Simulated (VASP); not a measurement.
# Fe3W (Pmm2) in VASP: notebook

Fe3W is run at these levels: LDA; tasks: single point.

Program: VASP 6.6.1. These are calculated values, not measurements. Logs are shortened: lines on timing, memory, paths and dates and some standing lists are left out, and cuts for length are marked.

## 1. The cell of the first run

Symmetry: Pmm2, No. 25, orthorhombic system. The conventional cell has a = 3.634 Å, b = 3.634 Å, c = 3.634 Å, α = 90.00°, β = 90.00°, γ = 90.00°. Within 3.4 Å of Fe (site symmetry mm2) lie 8 Fe at 2.57 to 2.58 Å and 4 W at 2.57 Å. Within 3.2 Å of Fe (site symmetry mm2) lie 8 Fe at 2.43 to 2.71 Å and 4 W at 2.43 to 2.71 Å. Within 3.2 Å of Fe (site symmetry mm2) lie 8 Fe at 2.43 to 2.71 Å and 4 W at 2.57 Å. W (site symmetry mm2) has 12 Fe at 2.43 to 2.71 Å within 3.2 Å.

## 2. Single point, LDA, collinear spin, ferromagnetic start

Input file INCAR:

```
SYSTEM = Fe3W
PREC = Accurate
ENCUT = 520
EDIFF = 1E-7
ISMEAR = -1
SIGMA = 0.05
LREAL = .False.
LASPH = .True.
NELM = 150
ALGO = Normal
ISIF = 2
LWAVE = .False.
LCHARG = .True.
ISPIN = 2
MAGMOM = 3.5 3.5 3.5 0
LORBIT = 11
LMAXMIX = 4
LELF = .True.
LVHAR = .True.
NBANDS = 31
```

Input file KPOINTS:

```
Automatic mesh
0
Gamma
  6 6 6
  0 0 0
```

Input file POSCAR:

```
Fe3W
1.0
    3.6335800000      0.0000000000      0.0000000000
    0.0000000000      3.6335800000      0.0000000000
    0.0000000000      0.0000000000      3.6335800000
Fe W
3 1
Direct
    0.0000000000      0.5000000000      0.5000000000
    0.5000000000      0.0000000000      0.4449578652
    0.5000000000      0.5000000000      0.0000000000
    0.0000000000      0.0000000000      0.0000000000
```

Potentials or basis: VASP PAW LDA potentials, release 64 (Fe, W_sv).

Started as:

```console
cat potpaw_LDA.64/Fe/POTCAR potpaw_LDA.64/W_sv/POTCAR > POTCAR
mpirun -np 1 vasp_std > vasp.out
```

OUTCAR:

```text
SYSTEM = Fe3W
   PREC = Accurate
   ENCUT = 520
   EDIFF = 1E-7
   ISMEAR = -1
   LREAL = .False.
   LASPH = .True.
   NELM = 150
   ISIF = 2
   ISPIN = 2
   LORBIT = 11

 ion  position               nearest neighbor table
   1  0.000  0.500  0.500-   3 2.57   4 2.57   3 2.57   4 2.57   4 2.57   4 2.57   3 2.57   3 2.57
                             2 2.58   2 2.58   2 2.58   2 2.58
   2  0.500  0.000  0.445-   3 2.43   4 2.43   3 2.43   4 2.43   1 2.58   1 2.58   1 2.58   1 2.58
                             4 2.71   3 2.71   4 2.71   3 2.71
   3  0.500  0.500  0.000-   2 2.43   2 2.43   4 2.57   1 2.57   1 2.57   4 2.57   1 2.57   4 2.57
                             1 2.57   4 2.57   2 2.71   2 2.71
   4  0.000  0.000  0.000-   2 2.43   2 2.43   3 2.57   1 2.57   1 2.57   3 2.57   1 2.57   1 2.57
                             3 2.57   3 2.57   2 2.71   2 2.71

  LATTYP: Found a simple cubic cell.
 ALAT       =     3.6335800000

  Lattice vectors:

 A1 = (   3.6335800000,   0.0000000000,   0.0000000000)
 A2 = (   0.0000000000,   3.6335800000,   0.0000000000)
 A3 = (   0.0000000000,   0.0000000000,   3.6335800000)

Analysis of symmetry for initial positions (statically):
=====================================================================
 Subroutine PRICEL returns:
 Original cell was already a primitive cell.

 Routine SETGRP: Setting up the symmetry group for a
 simple cubic supercell.

 Subroutine GETGRP returns: Found  4 space group operations
 (whereof  4 operations were pure point group operations)
 out of a pool of 48 trial point group operations.

The static configuration has the point symmetry C_2v.

Analysis of symmetry for dynamics (positions and initial velocities):
=====================================================================
 Subroutine PRICEL returns:
 Original cell was already a primitive cell.

 Routine SETGRP: Setting up the symmetry group for a
 simple cubic supercell.

 Subroutine GETGRP returns: Found  4 space group operations
 (whereof  4 operations were pure point group operations)
 out of a pool of 48 trial point group operations.

The dynamic configuration has the point symmetry C_2v.

Analysis of structural, dynamic, and magnetic symmetry:
=====================================================================
 Subroutine PRICEL returns:
 Original cell was already a primitive cell.

 Routine SETGRP: Setting up the symmetry group for a
 simple cubic supercell.

 Subroutine GETGRP returns: Found  4 space group operations
 (whereof  4 operations were pure point group operations)
 out of a pool of 48 trial point group operations.

[... 132 lines left out ...]
   IVDW    =     0    specifies the selected vdW correction
   LEPSILON=     F    determine dielectric tensor
   LRPA    =     F    only Hartree local field effects (RPA)
 spin polarized calculation
  energy-cutoff  :      520.00
  volume of cell :       47.97
 maximum number of plane-waves:      1328
   NGX = 13   NGY = 13   NGZ = 13

 number of electron      38.0000000 magnetization      10.5000000

 number of electron      37.9999990 magnetization       1.1593813

 Free energy of the ion-electron system (eV)
  ---------------------------------------------------
  ext. energy  EPLUGINS =         0.00000000
  ---------------------------------------------------
  free energy    TOTEN  =       -41.85900615 eV

  energy without entropy =      -41.81475466  energy(sigma->0) =      -41.83688041

 E-fermi :   7.6524     XC(G=0): -13.7792

 val. band max:        7.6455626213   @ k =   0.1667   0.3333   0.3333
 cond. band min:       7.6596487047   @ k =   0.0000   0.3333   0.1667
 fundamental gap:      0.0140860834
 Fermi energy:         7.6524291896

 spin component 1

 k-point     1 :       0.0000    0.0000    0.0000
  band No.  band energies     occupation
      1     -65.8016      1.00000
      2     -30.2616      1.00000
      3     -30.2534      1.00000
      4     -30.2509      1.00000
      5      -1.0223      1.00000
      6       2.2757      1.00000
[... 805 lines left out ...]
     30      18.4664      0.00000
     31      18.5269      0.00000

 [... further k-points ...]

 spin component 2

 k-point     1 :       0.0000    0.0000    0.0000
  band No.  band energies     occupation
      1     -65.8521      1.00000
      2     -30.3219      1.00000
      3     -30.3176      1.00000
      4     -30.3161      1.00000
      5      -0.9794      1.00000
      6       2.3819      1.00000
[... 805 lines left out ...]
     30      18.5961      0.00000
     31      18.6335      0.00000

 [... further k-points ...]

------------------------ aborting loop because EDIFF is reached ----------------------------------------

  FORCE on cell =-STRESS in cart. coord.  units (eV):
  Direction    XX          YY          ZZ          XY          YZ          ZX
  --------------------------------------------------------------------------------------
  -------------------------------------------------------------------------------------
  Total       -5.7481444     -5.9391479     -5.9583040      0.0000000      0.0000000      0.0000000
  in kB     -191.9703142   -198.3492420   -198.9889963      0.0000000      0.0000000      0.0000000
  external PRESSURE =    -196.4361841 kB  Pullay stress =       0.0000000 kB

 VOLUME and BASIS-vectors are now :
 -----------------------------------------------------------------------------
  energy-cutoff  :      520.00
  volume of cell :       47.97
      direct lattice vectors                 reciprocal lattice vectors
     3.633580000  0.000000000  0.000000000     0.275210674  0.000000000  0.000000000
     0.000000000  3.633580000  0.000000000     0.000000000  0.275210674  0.000000000
     0.000000000  0.000000000  3.633580000     0.000000000  0.000000000  0.275210674

 POSITION                                       TOTAL-FORCE (eV/Angst)
 -----------------------------------------------------------------------------------
      0.00000      1.81679      1.81679         0.000000      0.000000     -0.230141
      1.81679      0.00000      1.61679         0.000000      0.000000      1.367544
      1.81679      1.81679      0.00000         0.000000      0.000000     -0.405578
      0.00000      0.00000      0.00000         0.000000      0.000000     -0.731826
 -----------------------------------------------------------------------------------
    total drift:                                0.000000      0.000000      0.000026

  FREE ENERGIE OF THE ION-ELECTRON SYSTEM (eV)
  ---------------------------------------------------
  free  energy   TOTEN  =       -41.8590061510 eV

  energy  without entropy=      -41.8147546635  energy(sigma->0) =      -41.83688041

 total charge

# of ion       s       p       d       tot
------------------------------------------
    1        0.506   0.578   6.347   7.432
    2        0.519   0.589   6.380   7.488
    3        0.512   0.585   6.359   7.456
    4        2.449   6.317   3.340  12.106
--------------------------------------------------
tot          3.986   8.069  22.426  34.481

 magnetization (x)

# of ion       s       p       d       tot
------------------------------------------
    1        0.002   0.005   0.627   0.634
    2       -0.002  -0.003   0.276   0.272
    3       -0.001  -0.001   0.368   0.366
    4       -0.004  -0.007  -0.115  -0.126
--------------------------------------------------
tot         -0.004  -0.006   1.156   1.145
```

OSZICAR:

```text
N       E                     dE             d eps       ncg     rms          rms(c)
DAV:   1     0.321232564925E+03    0.32123E+03   -0.16724E+04  7960   0.159E+03
DAV:   2    -0.224773296173E+02   -0.34371E+03   -0.32507E+03  7978   0.389E+02
DAV:   3    -0.443815131667E+02   -0.21904E+02   -0.19910E+02  9100   0.116E+02
[... 15 lines left out ...]
DAV:  19    -0.418589938179E+02   -0.31941E-04   -0.66775E-04 13152   0.272E-01    0.282E-02
DAV:  20    -0.418590026794E+02   -0.88615E-05   -0.32244E-05 11910   0.498E-02    0.147E-02
DAV:  21    -0.418590054902E+02   -0.28108E-05   -0.26410E-05 13167   0.546E-02    0.784E-03
DAV:  22    -0.418590060547E+02   -0.56450E-06   -0.53064E-06 12221   0.224E-02    0.307E-03
DAV:  23    -0.418590061510E+02   -0.96258E-07   -0.51669E-07  7121   0.783E-03
   1 F= -.41859006E+02 E0= -.41836880E+02  d E =-.442515E-01  mag=     1.1595
```

It took 7.6 min on 1 thread of Intel Xeon 8259CL, shared host; peak memory 0.25 GiB.

Results:

```yaml
Free_energy: -41.8590 eV
Pressure: -19.6 GPa
Largest_force: 1.368 eV/Å
Net_moment: 1.16 μB per cell
Site_moments: Fe +0.63, +0.27, +0.37; W -0.13 μB
Valence_electrons_inside_the_program's_atomic_spheres: Fe 7.43, 7.49, 7.46; W 12.11
```

Forces in eV/Å, atoms in the order of the input:
```
Fe   0.000  0.000 -0.230
Fe   0.000  0.000  1.368
Fe   0.000  0.000 -0.406
W    0.000  0.000 -0.732
```

Stress tensor (GPa, compression positive):
```
-19.20   0.00   0.00
  0.00 -19.83   0.00
  0.00   0.00 -19.90
```

Caveat: the cell stands under tension; spin-orbit coupling is left out, which moves the levels of the heavy elements; forces of over 1 eV/Å act on the atoms, so gaps and moduli don't describe the material at rest.

## 3. Single point, LDA, collinear spin, ferromagnetic start

Input file INCAR:

```
SYSTEM = Fe3W
PREC = Accurate ; ENCUT = 520
EDIFF = 1E-6 ; ISMEAR = -1
SIGMA = 0.05 ; LREAL = .FALSE.
LASPH = .TRUE. ; NELM = 150
ALGO = Normal ; ISIF = 2
LWAVE = .FALSE. ; LCHARG = .TRUE.
ISPIN = 2 ; MAGMOM = 3.5 3.5 3.5 0
LORBIT = 11 ; LMAXMIX = 4
GGA = CA ; LELF = .TRUE.
LVHAR = .TRUE. ; NBANDS = 31
```

Input file KPOINTS:

```
Automatic mesh
0
G
  6 6 6
  0 0 0
```

Changes to POSCAR since step 2:

```diff
@@ -9,3 +9,3 @@
     0.0000000000      0.5000000000      0.5000000000
-    0.5000000000      0.0000000000      0.4449578652
+    0.5000000000      0.0000000000      0.5550421348
     0.5000000000      0.5000000000      0.0000000000
```

Potentials or basis: VASP PAW LDA potentials, release 64 (Fe, W_sv).

Started as:

```console
cat potpaw_LDA.64/Fe/POTCAR potpaw_LDA.64/W_sv/POTCAR > POTCAR
mpirun -np 1 vasp_std > vasp.out
```

OUTCAR:

```text
SYSTEM = Fe3W
   PREC = Accurate
   ENCUT = 520
   EDIFF = 1E-6
   ISMEAR = -1
   LREAL = .FALSE.
   LASPH = .TRUE.
   NELM = 150
   ISIF = 2
   ISPIN = 2
   LORBIT = 11
   GGA = CA

 ion  position               nearest neighbor table
   1  0.000  0.500  0.500-   3 2.57   4 2.57   3 2.57   4 2.57   4 2.57   4 2.57   3 2.57   3 2.57
                             2 2.58   2 2.58   2 2.58   2 2.58
   2  0.500  0.000  0.555-   3 2.43   4 2.43   3 2.43   4 2.43   1 2.58   1 2.58   1 2.58   1 2.58
                             3 2.71   4 2.71   4 2.71   3 2.71
   3  0.500  0.500  0.000-   2 2.43   2 2.43   4 2.57   1 2.57   1 2.57   4 2.57   1 2.57   4 2.57
                             1 2.57   4 2.57   2 2.71   2 2.71
   4  0.000  0.000  0.000-   2 2.43   2 2.43   3 2.57   1 2.57   1 2.57   3 2.57   1 2.57   1 2.57
                             3 2.57   3 2.57   2 2.71   2 2.71

  LATTYP: Found a simple cubic cell.
 ALAT       =     3.6335800000
[... 1867 lines left out ...]
 -----------------------------------------------------------------------------------
      0.00000      1.81679      1.81679         0.000000      0.000000      0.230065
      1.81679      0.00000      2.01679         0.000000      0.000000     -1.367418
      1.81679      1.81679      0.00000         0.000000      0.000000      0.405481
      0.00000      0.00000      0.00000         0.000000      0.000000      0.731872
 -----------------------------------------------------------------------------------
    total drift:                                0.000000      0.000000      0.000026

  FREE ENERGIE OF THE ION-ELECTRON SYSTEM (eV)
  ---------------------------------------------------
  free  energy   TOTEN  =       -41.8590059894 eV

  energy  without entropy=      -41.8147422621  energy(sigma->0) =      -41.83687413

 total charge

# of ion       s       p       d       tot
------------------------------------------
    1        0.506   0.578   6.347   7.432
    2        0.519   0.589   6.380   7.488
    3        0.512   0.585   6.359   7.456
    4        2.449   6.317   3.340  12.106
--------------------------------------------------
tot          3.986   8.069  22.426  34.481

 magnetization (x)

# of ion       s       p       d       tot
------------------------------------------
    1        0.002   0.005   0.626   0.633
    2       -0.002  -0.003   0.276   0.271
    3       -0.001  -0.001   0.368   0.366
    4       -0.004  -0.007  -0.115  -0.126
--------------------------------------------------
tot         -0.004  -0.006   1.154   1.144
```

OSZICAR:

```text
N       E                     dE             d eps       ncg     rms          rms(c)
DAV:   1     0.320956206709E+03    0.32096E+03   -0.16734E+04  7968   0.159E+03
DAV:   2    -0.225117430141E+02   -0.34347E+03   -0.32492E+03  7971   0.389E+02
DAV:   3    -0.443673106209E+02   -0.21856E+02   -0.19833E+02  9015   0.116E+02
[... 14 lines left out ...]
DAV:  18    -0.418589619066E+02   -0.98394E-04   -0.13366E-03 13656   0.380E-01    0.354E-02
DAV:  19    -0.418589939400E+02   -0.32033E-04   -0.66842E-04 13220   0.272E-01    0.281E-02
DAV:  20    -0.418590027256E+02   -0.87857E-05   -0.31987E-05 11898   0.497E-02    0.146E-02
DAV:  21    -0.418590054593E+02   -0.27337E-05   -0.25726E-05  8778   0.545E-02    0.772E-03
DAV:  22    -0.418590059894E+02   -0.53004E-06   -0.50957E-06  6165   0.217E-02
   1 F= -.41859006E+02 E0= -.41836874E+02  d E =-.442637E-01  mag=     1.1593
```

stdout:

```text
POSCAR found type information on POSCAR FeW
 POSCAR found :  2 types and       4 ions
 scaLAPACK will be used
 LDA part: xc-table for (Slater(with rela. corr.)+CA(PZ))
 , standard interpolation
 POSCAR, INCAR and KPOINTS ok, starting setup
 FFT: planning ... GRIDC
 FFT: planning ... GRID_SOFT
 FFT: planning ... GRID
 WAVECAR not read
 entering main loop
```

It took 6.3 min on 1 thread of Intel Xeon 8259CL, shared host; peak memory 0.26 GiB.

What came out:

| Property | Result |
| --- | --- |
| Free energy | -41.8590 eV |
| Pressure | -19.7 GPa |
| Largest force | 1.367 eV/Å |
| Net moment | 1.16 μB per cell |
| Site moments | Fe +0.63, +0.27, +0.37; W -0.13 μB |
| Valence electrons inside the program's atomic spheres | Fe 7.43, 7.49, 7.46; W 12.11 |

Forces on the atoms (eV/Å):
```
Fe   0.000  0.000  0.230
Fe   0.000  0.000 -1.367
Fe   0.000  0.000  0.405
W    0.000  0.000  0.732
```

Stress tensor (GPa, compression positive):
```
-19.20   0.00   0.00
  0.00 -19.84   0.00
  0.00   0.00 -19.91
```

Levels at points of the mesh, in eV from the Fermi level:
Spin up:
```
           k point  band 18  band 19  band 20  band 21  band 22  band 23
(0.00, 0.00, 0.00)     0.84     0.88     0.91     2.22     2.42     3.17
(0.50, 0.00, 0.00)    -0.53    -0.39     0.20     0.29     0.66     1.16
(0.00, 0.50, 0.00)    -0.51    -0.41     0.07     0.59     0.65     0.88
(0.00, 0.00, 0.50)    -0.59    -0.27     0.02     0.55     0.61     0.87
(0.50, 0.50, 0.00)    -0.92    -0.92    -0.45    -0.15     1.13     1.34
(0.00, 0.50, 0.50)    -0.81    -0.66    -0.41    -0.10     1.11     1.27
(0.50, 0.00, 0.50)    -0.84    -0.64    -0.38    -0.26     1.22     1.24
(0.50, 0.50, 0.50)     0.42     0.55     0.72     0.77     0.77     0.92
```
Spin down:
```
           k point  band 15  band 16  band 17  band 18  band 19  band 20  band 21  band 22  band 23  band 24
(0.00, 0.00, 0.00)     0.30     0.43     0.94     1.17     1.21     1.29     2.48     2.72     3.24     3.26
(0.50, 0.00, 0.00)    -0.77    -0.47    -0.22    -0.16    -0.15     0.53     0.60     0.87     1.41     1.79
(0.00, 0.50, 0.00)    -0.70    -0.51    -0.14    -0.14    -0.07     0.59     0.72     0.82     1.29     1.58
(0.00, 0.00, 0.50)    -1.04    -0.34    -0.27    -0.25     0.15     0.54     0.68     0.72     1.23     1.80
(0.50, 0.50, 0.00)    -1.59    -1.54    -0.61    -0.57    -0.22    -0.13     0.18     1.24     1.48     1.50
(0.00, 0.50, 0.50)    -1.68    -1.52    -0.38    -0.35    -0.33    -0.16     0.13     1.32     1.34     1.50
(0.50, 0.00, 0.50)    -1.62    -1.61    -0.51    -0.23    -0.22     0.01     0.10     1.28     1.31     1.34
(0.50, 0.50, 0.50)    -1.07    -1.03     0.07     0.62     0.79     0.80     0.94     1.08     1.17     2.40
```

Caveat: the cell stands under tension; spin-orbit coupling is left out, which moves the levels of the heavy elements; forces of over 1 eV/Å act on the atoms, so gaps and moduli don't describe the material at rest.
